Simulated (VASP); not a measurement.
# Cu3N (Pm-3m) in VASP: a series of runs, part 2 of 3

VASP 6.6.1. Earlier steps stand in the parts before.

**5. Single point, PBEsol (volume scaled by 0.96)**

File INCAR:

```
SYSTEM = Cu3N
  ALGO = Normal
  EDIFF = 1E-6
  ENCUT = 600
  GGA = PS
  GGA_COMPAT = .FALSE.
  ISIF = 2
  ISMEAR = -1
  LASPH = .TRUE.
  LCHARG = .TRUE.
  LELF = .TRUE.
  LREAL = .FALSE.
  LVHAR = .TRUE.
  LWAVE = .FALSE.
  NBANDS = 27
  NELM = 120
  PREC = Accurate
  SIGMA = 0.05
```

File KPOINTS:

```
k-points
0
G
  7 7 7
  0 0 0
```

File POSCAR:

```
Cu3N
1.0
    3.7555477468      0.0000000000      0.0000000000
    0.0000000000      3.7555477468      0.0000000000
    0.0000000000      0.0000000000      3.7555477468
Cu N
3 1
Direct
    0.0000000000      0.0000000000      0.5000000000
    0.0000000000      0.5000000000      0.0000000000
    0.5000000000      0.0000000000      0.0000000000
    0.0000000000      0.0000000000      0.0000000000
```

Potentials or basis: VASP PAW PBE potentials, release 64 (Cu, N).

Command:

```console
$ cat potpaw_PBE.64/Cu/POTCAR potpaw_PBE.64/N/POTCAR > POTCAR
$ mpirun -np 1 vasp_std > vasp.out
```

OUTCAR:

```text
SYSTEM = Cu3N
   EDIFF = 1E-6
   ENCUT = 600
   GGA = PS
   ISIF = 2
   ISMEAR = -1
   LASPH = .TRUE.
   LREAL = .FALSE.
   NELM = 120
   PREC = Accurate

 ion  position               nearest neighbor table
   1  0.000  0.000  0.500-   4 1.88   4 1.88   2 2.66   2 2.66   3 2.66   3 2.66   2 2.66   2 2.66
                             3 2.66   3 2.66
   2  0.000  0.500  0.000-   4 1.88   4 1.88   1 2.66   1 2.66   1 2.66   3 2.66   3 2.66   1 2.66
                             3 2.66   3 2.66
   3  0.500  0.000  0.000-   4 1.88   4 1.88   1 2.66   1 2.66   2 2.66   1 2.66   2 2.66   2 2.66
                             1 2.66   2 2.66
   4  0.000  0.000  0.000-   1 1.88   2 1.88   3 1.88   1 1.88   2 1.88   3 1.88

  LATTYP: Found a simple cubic cell.
 ALAT       =     3.7555477468

  Lattice vectors:

 A1 = (   3.7555477468,   0.0000000000,   0.0000000000)
 A2 = (   0.0000000000,   3.7555477468,   0.0000000000)
 A3 = (   0.0000000000,   0.0000000000,   3.7555477468)

Analysis of symmetry for initial positions (statically):
=====================================================================
 Subroutine PRICEL returns:
 Original cell was already a primitive cell.

 Routine SETGRP: Setting up the symmetry group for a
 simple cubic supercell.

 Subroutine GETGRP returns: Found 48 space group operations
 (whereof 48 operations were pure point group operations)
 out of a pool of 48 trial point group operations.

The static configuration has the point symmetry O_h .

Analysis of symmetry for dynamics (positions and initial velocities):
=====================================================================
 Subroutine PRICEL returns:
 Original cell was already a primitive cell.

 Routine SETGRP: Setting up the symmetry group for a
 simple cubic supercell.

 Subroutine GETGRP returns: Found 48 space group operations
 (whereof 48 operations were pure point group operations)
 out of a pool of 48 trial point group operations.

The dynamic configuration has the point symmetry O_h .

 Subroutine INISYM returns: Found 48 space group operations
 (whereof 48 operations are pure point group operations),
 and found     1 'primitive' translations

----------------------------------------------------------------------------------------

                                     Primitive cell

  volume of cell :      52.9688

  direct lattice vectors                    reciprocal lattice vectors
     3.755547747  0.000000000  0.000000000     0.266272743  0.000000000  0.000000000
     0.000000000  3.755547747  0.000000000     0.000000000  0.266272743  0.000000000
     0.000000000  0.000000000  3.755547747     0.000000000  0.000000000  0.266272743

  length of vectors
     3.755547747  3.755547747  3.755547747     0.266272743  0.266272743  0.266272743

  position of ions in fractional coordinates (direct lattice)
     0.000000000  0.000000000  0.500000000
     0.000000000  0.500000000  0.000000000
     0.500000000  0.000000000  0.000000000
     0.000000000  0.000000000  0.000000000

  ion indices of the primitive-cell ions
   primitive index   ion index
                 1           1
                 2           2
                 3           3
                 4           4

[... 21 lines left out ...]
 Subroutine IBZKPT returns following result:
 ===========================================

 Found     20 irreducible k-points:

 Following reciprocal coordinates:
            Coordinates               Weight
  0.000000  0.000000  0.000000      1.000000
  0.142857  0.000000  0.000000      6.000000
  0.285714  0.000000  0.000000      6.000000
  0.428571  0.000000  0.000000      6.000000
  0.142857  0.142857  0.000000     12.000000
  0.285714  0.142857  0.000000     24.000000
[... 12 lines left out ...]
  0.428571  0.428571  0.285714     24.000000
  0.428571  0.428571  0.428571      8.000000
   k-points           NKPTS =     20   k-points in BZ     NKDIM =     20   number of bands    NBANDS=     27
   number of dos      NEDOS =    301   number of ions     NIONS =      4
   total plane-waves  NPLWV =  27000
   dimension x,y,z NGX =    30 NGY =   30 NGZ =   30
   dimension x,y,z NGXF=    60 NGYF=   60 NGZF=   60
   ions per type =               3   1
   NGX,Y,Z   is equivalent  to a cutoff of  13.28, 13.28, 13.28 a.u.
   NGXF,Y,Z  is equivalent  to a cutoff of  26.56, 26.56, 26.56 a.u.
 SYSTEM =  Cu3N
   PREC   = accura    normal or accurate (medium, high low for compatibility)
   ISTART =      0    job   : 0-new  1-cont  2-samecut
   ICHARG =      2    charge: 1-file 2-atom 10-const
   ISPIN  =      1    spin polarized calculation?
   LNONCOLLINEAR =      F non collinear calculations
   LSORBIT =      F    spin-orbit coupling
   LASPH  =      T    aspherical Exc in radial PAW
   ENCUT  =  600.0 eV  44.10 Ry    6.64 a.u.   7.50  7.50  7.50*2*pi/ulx,y,z
   NELM   =    120;   NELMIN=  2; NELMDL= -5     # of ELM steps
   EDIFF  = 0.1E-05   stopping-criterion for ELM
   LREAL  =      F    real-space projection
   EDIFFG = 0.1E-04   stopping-criterion for IOM
   NSW    =      0    number of steps for IOM
   IBRION =     -1    ionic relax: 0-MD 1-quasi-New 2-CG
   NFREE  =      0    steps in history (QN), initial steepest desc. (CG)
   ISIF   =      2    stress and relaxation
   ISYM   =      2    0-nonsym 1-usesym 2-fastsym
   POTIM  = 0.5000    time-step for ionic-motion
   TEBEG  =    0.0;   TEEND  =   0.0 temperature during run
   PSTRESS=    0.0 pullay stress
   NELECT =      38.0000    total number of electrons
   NUPDOWN=      -1.0000    fix difference up-down
   EMIN   =  10.00;   EMAX   =-10.00  energy-range for DOS
   EFERMI =   0.00;   METHOD = LEGACY
   ISMEAR =    -1;   SIGMA  =   0.05  broadening in eV -4-tet -1-fermi 0-gaus
   EFERMI_NEDOS =   21; number of points for ismear=-14 and -15
   IALGO  =     38    algorithm
   IMIX   =      4    mixing-type and parameters
     AMIX     =   0.40;   BMIX     =  1.00
     AMIX_MAG =   1.60;   BMIX_MAG =  1.00
  volume/ion in A,a.u.               =      13.24        89.36
  Fermi-wavevector in a.u.,A,eV,Ry     =   1.465535  2.769459 29.222480  2.147792
  Thomas-Fermi vector in A             =   2.581380
   LORBIT       =      0    0 simple, 1 ext, 2 COOP (PROOUT), +10 PAW based schemes
   GGA     = PS    functional components
   LHFCALC =     F    Hartree Fock is set to
   AEXX    =    0.0000 exact exchange contribution
   IVDW    =     0    specifies the selected vdW correction
   LEPSILON=     F    determine dielectric tensor
   LRPA    =     F    only Hartree local field effects (RPA)
 non-spin polarized calculation
  energy-cutoff  :      600.00
  volume of cell :       52.97
 maximum number of plane-waves:      1791
 NGX is ok and might be reduce to    30
   NGX = 15   NGY = 15   NGZ = 15

 number of electron      38.0000049 magnetization

 Free energy of the ion-electron system (eV)
  ---------------------------------------------------
  ext. energy  EPLUGINS =         0.00000000
  ---------------------------------------------------
  free energy    TOTEN  =       -20.44297433 eV

  energy without entropy =      -20.44295465  energy(sigma->0) =      -20.44296449

 E-fermi :   5.4490     XC(G=0): -11.2426

 val. band max:        4.9779681863   @ k =   0.4286   0.4286   0.4286
 cond. band min:       5.8705163014   @ k =   0.4286   0.4286   0.0000
 fundamental gap:      0.8925481151
 Fermi energy:         5.4490254463

 k-point     1 :       0.0000    0.0000    0.0000
  band No.  band energies     occupation
      1     -11.9882      2.00000
      2      -0.3180      2.00000
      3       0.1742      2.00000
      4       0.1742      2.00000
      5       0.1742      2.00000
      6       1.1118      2.00000
[... 589 lines left out ...]
     26      13.3948      0.00000
     27      17.0830      0.00000

------------------------ aborting loop because EDIFF is reached ----------------------------------------

  FORCE on cell =-STRESS in cart. coord.  units (eV):
  Direction    XX          YY          ZZ          XY          YZ          ZX
  --------------------------------------------------------------------------------------
  -------------------------------------------------------------------------------------
  Total        0.5657739      0.5657739      0.5657739     -0.0000000     -0.0000000     -0.0000000
  in kB       17.1132946     17.1132946     17.1132946     -0.0000000     -0.0000000     -0.0000000
  external PRESSURE =      17.1132946 kB  Pullay stress =       0.0000000 kB

 VOLUME and BASIS-vectors are now :
 -----------------------------------------------------------------------------
  energy-cutoff  :      600.00
  volume of cell :       52.97
      direct lattice vectors                 reciprocal lattice vectors
     3.755547747  0.000000000  0.000000000     0.266272743  0.000000000  0.000000000
     0.000000000  3.755547747  0.000000000     0.000000000  0.266272743  0.000000000
     0.000000000  0.000000000  3.755547747     0.000000000  0.000000000  0.266272743

 POSITION                                       TOTAL-FORCE (eV/Angst)
 -----------------------------------------------------------------------------------
      0.00000      0.00000      1.87777         0.000000      0.000000      0.000000
      0.00000      1.87777      0.00000         0.000000      0.000000      0.000000
      1.87777      0.00000      0.00000         0.000000      0.000000      0.000000
      0.00000      0.00000      0.00000         0.000000      0.000000      0.000000
 -----------------------------------------------------------------------------------
    total drift:                                0.000000      0.000000      0.000000

  FREE ENERGIE OF THE ION-ELECTRON SYSTEM (eV)
  ---------------------------------------------------
  free  energy   TOTEN  =       -20.4429743347 eV

  energy  without entropy=      -20.4429546528  energy(sigma->0) =      -20.44296449
```

Wall time 70 s (1 thread of AMD EPYC 7R13, shared host); peak memory 0.15 GiB.

Results:

```
Free energy            : -20.4430 eV
Pressure               : 1.7 GPa
Band gap on the k mesh : 0.89 eV, indirect (least direct gap 1.27 eV)
```

Levels at points of the mesh, in eV from the valence-band top:
| k point | band 17 | band 18 | band 19 | band 20 | band 21 | band 22 |
| --- | --- | --- | --- | --- | --- | --- |
| (0.00, 0.00, 0.00) | -1.65 | -1.65 | -1.61 | 1.40 | 5.72 | 5.72 |

Caveat: the PAW data sets were made with another functional, which shifts forces and pressure a little.

(Continued in part 3 of 3.)
